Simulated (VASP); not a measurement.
# Er3Se (P4/mmm) in VASP: a series of runs, part 2 of 3

VASP 6.6.1.

## (3) Single point, PBE

This run uses another cell than the first one, of 31.86 Å³/atom.

Input file INCAR:

```
ALGO     = Normal         # electronic algorithm
EDIFF    = 1E-6           # SCF threshold, eV
ENCUT    = 500            # plane-wave cutoff, eV
GGA      = PE             # functional
GGA_COMPAT= False        
ISIF     = 2              # what is computed and relaxed
ISMEAR   = 0              # smearing method
LASPH    = True           # aspherical terms in the spheres
LCHARG   = False          # write CHGCAR
LMAXMIX  = 6              # l up to which the mixer works
LREAL    = False          # projectors in reciprocal space
LWAVE    = False          # write WAVECAR
NBANDS   = 24             # bands
NELM     = 200            # most SCF steps
PREC     = Accurate       # precision mode
SIGMA    = 0.1            # smearing width, eV
```

Input file KPOINTS:

```
k-points
0
Gamma
  6 6 2
```

Input file POSCAR:

```
Er3Se
1.0
    3.6543004100      0.0000000000      0.0000000000
    0.0000000000      3.6543004100      0.0000000000
    0.0000000000      0.0000000000      9.5432478000
Er Se
3 1
Direct
    0.5000000000      0.5000000000      0.7654517900
    0.0000000000      0.0000000000      0.5000000000
    0.5000000000      0.5000000000      0.2345482100
    0.0000000000      0.0000000000      0.0000000000
```

Potentials or basis: VASP PAW PBE potentials, release 64 (Er_3, Se), 4f in core.

Launch:

```console
cat potpaw_PBE.64/Er_3/POTCAR potpaw_PBE.64/Se/POTCAR > POTCAR
mpirun -np 1 vasp_std > vasp.out
```

Wall time 65 s (1 thread of AMD EPYC 7R43 (Zen 3), shared host); peak memory 0.21 GiB.

It converged, with:

```
Free energy            : -18.8394 eV
Pressure               : -6.1 GPa
Largest force          : 1.135 eV/Å
Band gap on the k mesh : zero (an odd number of electrons rules out a gap without spin polarisation)
```

Forces on the atoms (eV/Å):
```
Er   0.000  0.000  1.135
Er   0.000  0.000  0.000
Er   0.000  0.000 -1.135
Se   0.000  0.000  0.000
```

Stress tensor (GPa, compression positive):
```
-4.16  0.00  0.00
 0.00 -4.16  0.00
 0.00  0.00 -9.87
```

Levels at points of the mesh, in eV from the Fermi level:
```
           k point  band 15  band 16  band 17  band 18  band 19  band 20
(0.00, 0.00, 0.00)    -0.83    -0.55    -0.41     0.13     1.38     2.05
(0.50, 0.00, 0.00)    -0.83    -0.40     0.34     0.60     1.17     1.40
(0.50, 0.50, 0.00)    -1.07    -0.37    -0.37     0.86     0.86     1.68
(0.00, 0.00, 0.50)    -0.83    -0.49    -0.13     0.00     1.18     1.49
(0.50, 0.00, 0.50)    -1.07    -0.41     0.28     0.60     1.34     1.43
(0.50, 0.50, 0.50)    -0.28    -0.22    -0.22     0.52     0.52     0.59
```

Caveat: the stress differs along the axes, from -10 to -4 GPa; spin-orbit coupling is left out, which moves the levels of the heavy elements; the 4f electrons are frozen in the core, so they carry no moment and show no levels; the run has no spin polarisation; forces of over 1 eV/Å act on the atoms, so gaps and moduli don't describe the material at rest.

## (4) Relaxation of cell and atoms, PBE

This run uses another cell than the first one, of 31.86 Å³/atom.

Input file INCAR:

```
SYSTEM = Er3Se
  PREC = Accurate
  ENCUT = 500
  EDIFF = 1E-7
  ISMEAR = 0
  SIGMA = 0.1
  LREAL = .FALSE.
  LASPH = .TRUE.
  NELM = 200
  ALGO = Normal
  ISIF = 3
  LWAVE = .FALSE.
  LCHARG = .FALSE.
  GGA = PE
  IBRION = 2
  NSW = 90
  EDIFFG = -0.04
  GGA_COMPAT = .FALSE.
  NELMIN = 4
  LMAXMIX = 6
```

Input file KPOINTS:

```
Automatic mesh
0
G
  6 6 2
  0 0 0
```

POSCAR is that of step 3.

Potentials or basis: VASP PAW PBE potentials, release 64 (Er_3, Se), 4f in core.

Launch:

```console
cat potpaw_PBE.64/Er_3/POTCAR potpaw_PBE.64/Se/POTCAR > POTCAR
mpirun -np 1 vasp_std > vasp.out
```

OUTCAR:

```text
SYSTEM = Er3Se
   PREC = Accurate
   ENCUT = 500
   EDIFF = 1E-7
   ISMEAR = 0
   LREAL = .FALSE.
   LASPH = .TRUE.
   NELM = 200
   ISIF = 3
   GGA = PE
   IBRION = 2
   NSW = 90
   EDIFFG = -0.04
   NELMIN = 4

 ion  position               nearest neighbor table
   1  0.500  0.500  0.765-   2 3.62   2 3.62   2 3.62   2 3.62
   2  0.000  0.000  0.500-   1 3.62   3 3.62   1 3.62   3 3.62   1 3.62   3 3.62   1 3.62   3 3.62

   3  0.500  0.500  0.235-   2 3.62   2 3.62   2 3.62   2 3.62
   4  0.000  0.000  0.000-

  LATTYP: Found a simple tetragonal cell.
 ALAT       =     3.6543004100
 C/A-ratio  =     2.6115115697

  Lattice vectors:

 A1 = (   3.6543004100,   0.0000000000,   0.0000000000)
 A2 = (   0.0000000000,   3.6543004100,   0.0000000000)
 A3 = (   0.0000000000,   0.0000000000,   9.5432478000)

Analysis of symmetry for initial positions (statically):
=====================================================================
 Subroutine PRICEL returns:
 Original cell was already a primitive cell.

 Routine SETGRP: Setting up the symmetry group for a
 simple tetragonal supercell.

 Subroutine GETGRP returns: Found 16 space group operations
 (whereof 16 operations were pure point group operations)
 out of a pool of 16 trial point group operations.

The static configuration has the point symmetry D_4h.

Analysis of symmetry for dynamics (positions and initial velocities):
=====================================================================
 Subroutine PRICEL returns:
 Original cell was already a primitive cell.

 Routine SETGRP: Setting up the symmetry group for a
 simple tetragonal supercell.

 Subroutine GETGRP returns: Found 16 space group operations
 (whereof 16 operations were pure point group operations)
 out of a pool of 16 trial point group operations.

The dynamic configuration has the point symmetry D_4h.

 Subroutine INISYM returns: Found 16 space group operations
 (whereof 16 operations are pure point group operations),
 and found     1 'primitive' translations

----------------------------------------------------------------------------------------

[... 110 lines left out ...]
     AMIX     =   0.40;   BMIX     =  1.00
     AMIX_MAG =   1.60;   BMIX_MAG =  1.00
  volume/ion in A,a.u.               =      31.86       215.00
  Fermi-wavevector in a.u.,A,eV,Ry     =   1.043465  1.971863 14.814286  1.088819
  Thomas-Fermi vector in A             =   2.178175
   LORBIT       =      0    0 simple, 1 ext, 2 COOP (PROOUT), +10 PAW based schemes
   GGA     = PE    functional components
   LHFCALC =     F    Hartree Fock is set to
   AEXX    =    0.0000 exact exchange contribution
   IVDW    =     0    specifies the selected vdW correction
   LEPSILON=     F    determine dielectric tensor
   LRPA    =     F    only Hartree local field effects (RPA)
 conjugate gradient relaxation of ions
 non-spin polarized calculation
 Gauss-broadening in eV      SIGMA  =   0.10
  energy-cutoff  :      500.00
  volume of cell :      127.44
 maximum number of plane-waves:      3266
 NGX is ok and might be reduce to    28
   NGX = 13   NGY = 13   NGZ = 35

--------------------------------------- Ionic step        1  -------------------------------------------

 number of electron      33.0000001 magnetization

 Free energy of the ion-electron system (eV)
  ---------------------------------------------------
  ext. energy  EPLUGINS =         0.00000000
  ---------------------------------------------------
  free energy    TOTEN  =       -18.83938226 eV

  energy without entropy =      -18.81566173  energy(sigma->0) =      -18.82752200

 E-fermi :   2.7614     XC(G=0):  -9.4189

 val. band max:        2.7592710793   @ k =   0.0000   0.0000   0.5000
 cond. band min:       2.7918018898   @ k =   0.3333   0.3333   0.5000
 fundamental gap:      0.0325308105
 Fermi energy:         2.7613670322

 k-point     1 :       0.0000    0.0000    0.0000
  band No.  band energies     occupation
      1     -22.7178      2.00000
      2     -22.7123      2.00000
      3     -22.6028      2.00000
      4     -22.6028      2.00000
      5     -22.5984      2.00000
      6     -22.5984      2.00000
[... 556 lines left out ...]
  FREE ENERGIE OF THE ION-ELECTRON SYSTEM (eV)
  ---------------------------------------------------
  free  energy   TOTEN  =       -19.5040479003 eV

  energy  without entropy=      -19.4895671821  energy(sigma->0) =      -19.49680754

[... ionic steps 4 to 7 ...]

--------------------------------------- Ionic step        8  -------------------------------------------

 number of electron      33.0000007 magnetization

------------------------ aborting loop because EDIFF is reached ----------------------------------------
[... 71 lines left out ...]
--------------------------------------- Ionic step       10  -------------------------------------------

 number of electron      33.0000005 magnetization

 Free energy of the ion-electron system (eV)
  ---------------------------------------------------
  ext. energy  EPLUGINS =         0.00000000
  ---------------------------------------------------
  free energy    TOTEN  =       -19.72347734 eV

  energy without entropy =      -19.70856055  energy(sigma->0) =      -19.71601895

 E-fermi :   4.0618     XC(G=0): -10.1483

 val. band max:        4.0051762111   @ k =   0.3333   0.3333   0.0000
 cond. band min:       4.0812965194   @ k =   0.3333   0.1667   0.0000
 fundamental gap:      0.0761203082
 Fermi energy:         4.0618315147

 k-point     1 :       0.0000    0.0000    0.0000
  band No.  band energies     occupation
      1     -21.1827      2.00000
      2     -21.0515      2.00000
      3     -20.9203      2.00000
      4     -20.9203      2.00000
      5     -20.8938      2.00000
      6     -20.8938      2.00000
[... 480 lines left out ...]
  FREE ENERGIE OF THE ION-ELECTRON SYSTEM (eV)
  ---------------------------------------------------
  free  energy   TOTEN  =       -19.7234773427 eV

  energy  without entropy=      -19.7085605475  energy(sigma->0) =      -19.71601895

 reached required accuracy - stopping structural energy minimisation
```

Wall time 6.8 min (1 thread of AMD EPYC 7R43 (Zen 3), shared host); peak memory 0.23 GiB.

Results:

```yaml
Free_energy: -19.7235 eV
Relaxed_volume: 26.78 Å³/atom
Relaxed_cell: a = 3.577 Å, b = 3.577 Å, c = 8.375 Å, α = 90.00°, β = 90.00°, γ = 90.00°
Space_group_after_relaxing_to_0.1_Å: P4/mmm (No. 123)
Energy_gained_by_relaxing: 221.0 meV/atom
Ionic_steps: 10
Pressure_after_relaxing: 0.0 GPa
Largest_force_after_relaxing: 0.030 eV/Å
Band_gap_on_the_k_mesh: zero (an odd number of electrons rules out a gap without spin polarisation)
```

Forces on the atoms (eV/Å):
```
Er   0.000  0.000  0.030
Er   0.000  0.000  0.000
Er   0.000  0.000 -0.030
Se   0.000  0.000  0.000
```

The path:
```csv
step,energy change (eV),largest force (eV/Å),pressure (GPa),volume (Å³)
1,0.0000,1.1359,-6.06,127.44
2,-0.6588,1.1046,1.00,106.35
3,-0.6647,1.0864,1.91,104.54
4,-0.8329,0.5583,0.91,105.50
5,-0.8599,0.1158,-0.10,106.42
6,-0.8704,0.1224,0.19,106.13
7,-0.8752,0.1077,0.00,106.70
8,-0.8812,0.0663,-0.48,108.01
9,-0.8839,0.0414,-0.11,107.39
10,-0.8841,0.0302,0.04,107.13
```

Final structure:
```cif
data_structure
_symmetry_space_group_name_H-M 'P 1'
_symmetry_Int_Tables_number 1
_cell_length_a 3.5766
_cell_length_b 3.5766
_cell_length_c 8.3751
_cell_angle_alpha 90.000
_cell_angle_beta 90.000
_cell_angle_gamma 90.000
_cell_volume 107.13
loop_
_atom_site_label
_atom_site_type_symbol
_atom_site_fract_x
_atom_site_fract_y
_atom_site_fract_z
_atom_site_occupancy
Er1 Er 0.50000 0.50000 0.78892 1
Er2 Er 0.00000 0.00000 0.50000 1
Er3 Er 0.50000 0.50000 0.21108 1
Se1 Se 0.00000 0.00000 0.00000 1
```

Caveat: the volume moved by over 15 % at a fixed basis, so the end points are rough; spin-orbit coupling is left out, which moves the levels of the heavy elements; the 4f electrons are frozen in the core, so they carry no moment and show no levels; the run has no spin polarisation. With open d or f shells a metallic result of PBE can be an artefact of self-interaction; +U or a hybrid may open a gap.

[end of part 2 of 3]

The gap in the log of VASP goes by the Fermi energy; the results here count the filled bands.